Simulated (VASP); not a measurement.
# Ti3S: relaxation of the atoms with PBE

The system is Ti3S, a slab with vacuum.

```
Ti S
1.0
     2.90754    0.00000    0.00000
     0.00000    2.90754    0.00000
     0.00000    0.00000   19.30598
Ti S
3 1
Direct
  0.50000 0.50000 0.20719
  0.00000 0.00000 0.30576
  0.50000 0.50000 0.40433
  0.50000 0.50000 0.54211
```

* Program: VASP 6.6.1
* Task: relaxation of the atoms
* Functional: PBE
* Potentials or basis: VASP PAW PBE potentials, release 64 (Ti_sv, S)
* Cutoff: 450 eV
* k mesh: 9 × 9 × 1
* Occupations: gaussian, width 0.1 eV
* Spin: no spin polarisation
* Dipole correction: yes
* Atoms held fixed (from 0): [0, 1, 2]
* Further INCAR settings: ALGO = Normal; EDIFF = 1e-07; NELMDL = -8; IBRION = 2; EDIFFG = -0.025; NSW = 36
* Atoms held along some axes (from 0): atom 3 along a and b

```json
{
 "Energy gained by relaxing": "65.8 meV/atom",
 "Ionic steps": "7",
 "Band gap on the k mesh": "zero (bands 21 and 22 overlap by 0.97 eV)"
}
```

Step by step:
```csv
step,energy change (eV),largest force on free atoms (eV/Å),pressure (GPa)
1,0.0000,1.2481,-2.54
2,-0.0715,1.1263,-2.31
3,-0.2321,0.5779,-1.30
4,0.1031,3.3909,3.04
5,-0.2557,0.3088,-0.90
6,-0.2631,0.0574,-0.42
7,-0.2633,0.0059,-0.50
```

Final structure:
```
Ti S
1.0
     2.90754    0.00000    0.00000
     0.00000    2.90754    0.00000
     0.00000    0.00000   19.30598
Ti S
3 1
Direct
  0.50000 0.50000 0.20719
  0.00000 0.00000 0.30576
  0.50000 0.50000 0.40433
  0.50000 0.50000 0.52450
```

Levels at points of the mesh, in eV from the Fermi level:
```tsv
k point	band 18	band 19	band 20	band 21	band 22	band 23	band 24	band 25
(0.00, 0.00, 0.00)	-1.56	-0.57	-0.01	0.66	0.66	0.81	1.34	1.34
```

Wall time 4.7 min on 1 thread of Intel(R) Xeon(R) 6975P-C (Granite Rapids) (shared host), peak memory 0.24 GiB.
